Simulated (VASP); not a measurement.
# Au (P-1) in VASP: single point with PBE

Aim: the single point of Au with PBE.

Everything below comes from runs of VASP 6.6.1. Logs are shortened: lines on timing, memory, paths and dates and some standing lists are left out, and cuts for length are marked.

### 1 The cell of the first run

The typed cell holds 3 atoms: a = 4.214 Å, b = 8.429 Å, c = 2.970 Å, α = 61.14°, β = 135.57°, γ = 90.00°.

### 2 Single point, PBE

Contents of INCAR:

```
SYSTEM = Au
PREC = Accurate
ENCUT = 520
EDIFF = 1E-7
ISMEAR = 0
SIGMA = 0.1
LREAL = .FALSE.
LASPH = .TRUE.
NELM = 100
ALGO = Fast
ISIF = 2
LWAVE = .FALSE.
LCHARG = .FALSE.
GGA = PE
ISYM = 0
NBANDS = 24
```

Contents of KPOINTS:

```
regular mesh
0
G
  8 4 23
  0 0 0
```

Contents of POSCAR:

```
Au
1.0
    4.2143599642      0.0000939186     -0.0194374460
    0.0001878372      8.4284160213      0.0814509638
   -2.1140603609      1.4191704582      1.5294505458
Au
3
Direct
    0.0000000000      0.6666666667      0.0000000000
    0.0000000000      0.3333333333      0.0000000000
    0.0000000000      0.0000000000      0.0000000000
```

Potentials or basis: VASP PAW PBE potentials, release 64 (Au).

On the command line:

```bash
$ cat potpaw_PBE.64/Au/POTCAR > POTCAR
$ mpirun -np 1 vasp_std > vasp.out
```

OUTCAR:

```text
SYSTEM = Au
   PREC = Accurate
   ENCUT = 520
   EDIFF = 1E-7
   ISMEAR = 0
   LREAL = .FALSE.
   LASPH = .TRUE.
   NELM = 100
   ISIF = 2
   GGA = PE
   ISYM = 0

 ion  position               nearest neighbor table
   1  0.000  0.667  0.000-   3 2.81   2 2.81   3 2.92   2 2.92   3 2.94   2 2.94
   2  0.000  0.333  0.000-   3 2.81   1 2.81   3 2.92   1 2.92   3 2.94   1 2.94
   3  0.000  0.000  0.000-   1 2.81   2 2.81   1 2.92   2 2.92   2 2.94   1 2.94

IMPORTANT INFORMATION: All symmetrisations will be switched off!
NOSYMM: (Re-)initialisation of all symmetry stuff for point group C_1.

----------------------------------------------------------------------------------------

                                     Primitive cell

  volume of cell :      53.4932

  direct lattice vectors                    reciprocal lattice vectors
     4.214359964  0.000093919 -0.019437446     0.238820338 -0.003224329  0.333097716
     0.000187837  8.428416021  0.081450964    -0.000518360  0.119726787 -0.111810456
    -2.114060361  1.419170458  1.529450546     0.003062720 -0.006417033  0.664017311

  length of vectors
     4.214404790  8.428809579  2.970271868     0.409877590  0.163818040  0.664055380

  position of ions in fractional coordinates (direct lattice)
     1.000000000  0.666666667  0.000000000
     1.000000000  0.333333333  0.000000000
     0.000000000  0.000000000  0.000000000

  ion indices of the primitive-cell ions
   primitive index   ion index
                 1           1
                 2           2
                 3           3

----------------------------------------------------------------------------------------

 KPOINTS: regular mesh

Automatic generation of k-mesh.
 Grid dimensions read from file:
 generate k-points for:    8    4   23

 Generating k-lattice:

  Cartesian coordinates                     Fractional coordinates (reciprocal lattice)
     0.029852542 -0.000403041  0.041637214     0.125000000 -0.000000000  0.000000000
    -0.000129590  0.029931697 -0.027952614     0.000000000  0.250000000  0.000000000
     0.000133162 -0.000279001  0.028870318     0.000000000 -0.000000000  0.043478261

  Length of vectors
     0.051234699  0.040954510  0.028871973

  Shift w.r.t. Gamma in fractional coordinates (k-lattice)
     0.000000000  0.000000000  0.000000000

 Subroutine IBZKPT returns following result:
 ===========================================

 Found    370 irreducible k-points:

 Following reciprocal coordinates:
            Coordinates               Weight
  0.000000  0.000000  0.000000      1.000000
  0.125000  0.000000  0.000000      2.000000
  0.250000  0.000000  0.000000      2.000000
  0.375000  0.000000  0.000000      2.000000
  0.500000  0.000000  0.000000      1.000000
  0.000000  0.250000  0.000000      2.000000
[... 16 lines left out ...]
  0.500000  0.000000  0.043478      2.000000
 -0.375000 -0.000000  0.043478      2.000000
 [... further k-points ...]
   k-points           NKPTS =    370   k-points in BZ     NKDIM =    370   number of bands    NBANDS=     24
   number of dos      NEDOS =    301   number of ions     NIONS =      3
   total plane-waves  NPLWV =  49152
   dimension x,y,z NGX =    32 NGY =   64 NGZ =   24
   dimension x,y,z NGXF=    64 NGYF=  128 NGZF=   48
   ions per type =               3
   NGX,Y,Z   is equivalent  to a cutoff of  12.62, 12.62, 13.43 a.u.
   NGXF,Y,Z  is equivalent  to a cutoff of  25.25, 25.25, 26.87 a.u.
 SYSTEM =  Au
   PREC   = accura    normal or accurate (medium, high low for compatibility)
   ISTART =      0    job   : 0-new  1-cont  2-samecut
   ICHARG =      2    charge: 1-file 2-atom 10-const
   ISPIN  =      1    spin polarized calculation?
   LNONCOLLINEAR =      F non collinear calculations
   LSORBIT =      F    spin-orbit coupling
   LASPH  =      T    aspherical Exc in radial PAW
   ENCUT  =  520.0 eV  38.22 Ry    6.18 a.u.   7.84 15.67  5.52*2*pi/ulx,y,z
   NELM   =    100;   NELMIN=  2; NELMDL= -5     # of ELM steps
   EDIFF  = 0.1E-06   stopping-criterion for ELM
   LREAL  =      F    real-space projection
   EDIFFG = 0.1E-05   stopping-criterion for IOM
   NSW    =      0    number of steps for IOM
   IBRION =     -1    ionic relax: 0-MD 1-quasi-New 2-CG
   NFREE  =      0    steps in history (QN), initial steepest desc. (CG)
   ISIF   =      2    stress and relaxation
   ISYM   =      0    0-nonsym 1-usesym 2-fastsym
   POTIM  = 0.5000    time-step for ionic-motion
   TEBEG  =    0.0;   TEEND  =   0.0 temperature during run
   PSTRESS=    0.0 pullay stress
   NELECT =      33.0000    total number of electrons
   NUPDOWN=      -1.0000    fix difference up-down
   EMIN   =  10.00;   EMAX   =-10.00  energy-range for DOS
   EFERMI =   0.00;   METHOD = LEGACY
   ISMEAR =     0;   SIGMA  =   0.10  broadening in eV -4-tet -1-fermi 0-gaus
   EFERMI_NEDOS =   21; number of points for ismear=-14 and -15
   IALGO  =     68    algorithm
   IMIX   =      4    mixing-type and parameters
     AMIX     =   0.40;   BMIX     =  1.00
     AMIX_MAG =   1.60;   BMIX_MAG =  1.00
  volume/ion in A,a.u.               =      17.83       120.33
  Fermi-wavevector in a.u.,A,eV,Ry     =   1.393628  2.633574 26.425208  1.942198
  Thomas-Fermi vector in A             =   2.517255
   LORBIT       =      0    0 simple, 1 ext, 2 COOP (PROOUT), +10 PAW based schemes
   GGA     = PE    functional components
   LHFCALC =     F    Hartree Fock is set to
   AEXX    =    0.0000 exact exchange contribution
   IVDW    =     0    specifies the selected vdW correction
   LEPSILON=     F    determine dielectric tensor
   LRPA    =     F    only Hartree local field effects (RPA)
 non-spin polarized calculation
 RMM-DIIS sequential band-by-band and
 Gauss-broadening in eV      SIGMA  =   0.10
  energy-cutoff  :      520.00
  volume of cell :       53.49
 maximum number of plane-waves:      1464
   NGX = 15   NGY = 31   NGZ = 11

 number of electron      33.0000002 magnetization

 Free energy of the ion-electron system (eV)
  ---------------------------------------------------
  ext. energy  EPLUGINS =         0.00000000
  ---------------------------------------------------
  free energy    TOTEN  =        -9.63329849 eV

  energy without entropy =       -9.62987824  energy(sigma->0) =       -9.63158837

 E-fermi :   8.7864     XC(G=0): -12.4439

 val. band max:        8.7798289426   @ k =   0.2500   0.5000   0.4348
 cond. band min:       8.7902225982   @ k =  -0.3750   0.2500   0.2609
 fundamental gap:      0.0103936556
 Fermi energy:         8.7864487369

 k-point     1 :       0.0000    0.0000    0.0000
  band No.  band energies     occupation
      1      -0.6542      2.00000
      2       2.3376      2.00000
      3       2.3376      2.00000
      4       2.8232      2.00000
      5       2.8233      2.00000
      6       4.0083      2.00000
[... 16 lines left out ...]
     23      21.3518      0.00000
     24      21.3518      0.00000

 k-point     2 :       0.1250    0.0000    0.0000
  band No.  band energies     occupation
      1      -0.1719      2.00000
      2       2.2485      2.00000
      3       2.4717      2.00000
      4       2.7561      2.00000
      5       3.3135      2.00000
      6       3.9704      2.00000
[... 16 lines left out ...]
     23      22.5362      0.00000
     24      23.0976      0.00000

 k-point     3 :       0.2500    0.0000    0.0000
  band No.  band energies     occupation
      1       0.9762      2.00000
      2       1.8714      2.00000
      3       2.7208      2.00000
      4       3.2293      2.00000
      5       4.0442      2.00000
      6       4.1708      2.00000
[... 16 lines left out ...]
     23      20.8517      0.00000
     24      23.7679      0.00000

 k-point     4 :       0.3750    0.0000    0.0000
  band No.  band energies     occupation
      1       1.6540      2.00000
      2       1.8875      2.00000
      3       3.0586      2.00000
      4       3.7313      2.00000
      5       3.9499      2.00000
      6       4.2145      2.00000
[... 16 lines left out ...]
     23      23.2157      0.00000
     24      23.3251      0.00000

 k-point     5 :       0.5000    0.0000    0.0000
  band No.  band energies     occupation
      1       1.7223      2.00000
      2       2.5327      2.00000
      3       2.5327      2.00000
      4       3.8578      2.00000
      5       4.0051      2.00000
      6       4.0051      2.00000
[... 16 lines left out ...]
     23      20.8137      0.00000
     24      22.7389      0.00000

 k-point     6 :       0.0000    0.2500    0.0000
  band No.  band energies     occupation
      1      -0.3315      2.00000
      2       1.7802      2.00000
      3       2.2034      2.00000
      4       2.4892      2.00000
      5       3.3063      2.00000
      6       4.0570      2.00000
[... 16 lines left out ...]
     23      23.0218      0.00000
     24      23.5023      0.00000
[... 379 lines left out ...]
 k-point    21 :       0.2500    0.0000    0.0435
  band No.  band energies     occupation
      1       1.4626      2.00000
      2       1.7426      2.00000
      3       2.8665      2.00000
      4       3.4370      2.00000
      5       4.0263      2.00000
      6       4.2954      2.00000
[... 16 lines left out ...]
     23      21.0871      0.00000
     24      23.4862      0.00000

 k-point    22 :       0.3750    0.0000    0.0435
  band No.  band energies     occupation
      1       1.7562      2.00000
      2       2.1402      2.00000
      3       2.9188      2.00000
      4       3.7868      2.00000
      5       3.8692      2.00000
      6       4.1284      2.00000
[... 16 lines left out ...]
     23      22.7625      0.00000
     24      22.8138      0.00000

 k-point    23 :       0.5000    0.0000    0.0435
  band No.  band energies     occupation
      1       1.7556      2.00000
      2       2.1927      2.00000
      3       2.9938      2.00000
      4       3.7843      2.00000
      5       3.8645      2.00000
      6       4.2241      2.00000
[... 16 lines left out ...]
     23      22.7859      0.00000
     24      22.8563      0.00000

 k-point    24 :      -0.3750   -0.0000    0.0435
  band No.  band energies     occupation
      1       1.5109      2.00000
      2       1.8948      2.00000
      3       3.0147      2.00000
      4       3.6169      2.00000
      5       4.0162      2.00000
      6       4.1919      2.00000
[... 16 lines left out ...]
     23      22.0262      0.00000
     24      23.1662      0.00000

 [... further k-points ...]

------------------------ aborting loop because EDIFF is reached ----------------------------------------

  FORCE on cell =-STRESS in cart. coord.  units (eV):
  Direction    XX          YY          ZZ          XY          YZ          ZX
  --------------------------------------------------------------------------------------
  -------------------------------------------------------------------------------------
  Total        0.1720434      1.2861857     -0.0649310     -0.0104214     -0.0056889     -0.0041210
  in kB        5.1528844     38.5226418     -1.9447521     -0.3121321     -0.1703887     -0.1234283
  external PRESSURE =      13.9102581 kB  Pullay stress =       0.0000000 kB

 VOLUME and BASIS-vectors are now :
 -----------------------------------------------------------------------------
  energy-cutoff  :      520.00
  volume of cell :       53.49
      direct lattice vectors                 reciprocal lattice vectors
     4.214359964  0.000093919 -0.019437446     0.238820338 -0.003224329  0.333097716
     0.000187837  8.428416021  0.081450964    -0.000518360  0.119726787 -0.111810456
    -2.114060361  1.419170458  1.529450546     0.003062720 -0.006417033  0.664017311

 POSITION                                       TOTAL-FORCE (eV/Angst)
 -----------------------------------------------------------------------------------
      0.00013      5.61894      0.05430        -0.000001     -0.000014      0.000010
      0.00006      2.80947      0.02715         0.000001      0.000014     -0.000010
      0.00000      0.00000      0.00000         0.000000     -0.000001      0.000001
 -----------------------------------------------------------------------------------
    total drift:                                0.000000      0.000000      0.000000

  FREE ENERGIE OF THE ION-ELECTRON SYSTEM (eV)
  ---------------------------------------------------
  free  energy   TOTEN  =        -9.6332984936 eV

  energy  without entropy=       -9.6298782441  energy(sigma->0) =       -9.63158837
```

Run time: 9.3 min. Hardware: 1 thread of AMD EPYC 7R13 (Zen 3), shared host; peak memory 0.46 GiB.

Results:

```yaml
Free_energy: -9.6333 eV
Pressure: 1.4 GPa
Band_gap_on_the_k_mesh: zero (an odd number of electrons rules out a gap without spin polarisation)
```

Stress tensor (GPa, compression positive):
```
 0.52 -0.03 -0.01
-0.03  3.85 -0.02
-0.01 -0.02 -0.19
```

Levels at points of the mesh, in eV from the Fermi level:
```
           k point  band 14  band 15  band 16  band 17  band 18  band 19  band 20  band 21
(0.00, 0.00, 0.00)    -2.70    -2.66    -2.66    -2.38    -2.38    11.63    11.63    11.92
(0.50, 0.00, 0.00)    -2.18    -1.93    -0.98    -0.50    -0.50     2.44     6.80     6.80
(0.00, 0.50, 0.00)    -2.93    -2.14    -1.77    -1.57     1.42     5.83     9.45     9.66
(0.50, 0.50, 0.00)    -2.15    -1.79    -0.53    -0.46    -0.46     3.29     5.71     5.71
```

Caveat: spin-orbit coupling is left out, which moves the levels of the heavy elements.
